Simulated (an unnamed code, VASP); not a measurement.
**InAgTe2 in VASP and in the unnamed code**

```
CELL_PARAMETERS angstrom
-3.28946 3.28946 6.48933
3.28946 -3.28946 6.48933
3.28946 3.28946 -6.48933
ATOMIC_POSITIONS crystal
Ag 0.00000 0.00000 0.00000
Ag 0.75000 0.25000 0.50000
Te 0.37500 0.37195 0.49695
Te 0.12195 0.62500 0.99695
Te 0.87500 0.87805 0.50305
Te 0.62805 0.12500 0.00305
In 0.50000 0.50000 0.00000
In 0.25000 0.75000 0.50000
```

Alike in both runs: task single point; functional r2SCAN; k mesh 4 × 4 × 4; occupations fermi-dirac, width 0.02 eV; no spin polarisation.

```csv
,VASP,unnamed code
version,VASP 6.6.1,unnamed code
potentials or method,"VASP PAW PBE potentials, release 64 (Ag, Te, In_d)","plane waves, PAW"
plane-wave cutoff (eV),550,500
valence electrons in the cell,72,128
```

The unnamed code gave:

| Property | Result |
| --- | --- |
| pressure (GPa) | -1.2 |
| rms of the force components (eV/Å) | 0.022 |

Question: Estimate VASP's values.

Answer: Pressure (GPa): -1.2; rms of the force components (eV/Å): 0.015.

VASP's potentials were made for PBE, not for r2SCAN. VASP's potentials hold 72 valence electrons a cell and the unnamed code's 128, so a difference there can come from the potentials and not from the codes.

Spin-orbit coupling is off throughout.

Run times:

|  | VASP | unnamed code |
| --- | --- | --- |
| wall time | not given | 30 s |
| run on | 1 core | 2 threads |
| processor | AMD EPYC 9R45 (Zen 5) | Arm Neoverse V1 |
| launch command | `mpirun -np 1 vasp_std > vasp.out` | `dft run input.yaml --threads 2 --pin off --max-ram 3686MiB --backend cpu --events-out ev --progress --plain --runs-dir out` |

Each run was timed once on a shared host, so it is rough. A time includes anything else that the run computed. The unnamed code was a development build. These times show the scale of the cost.
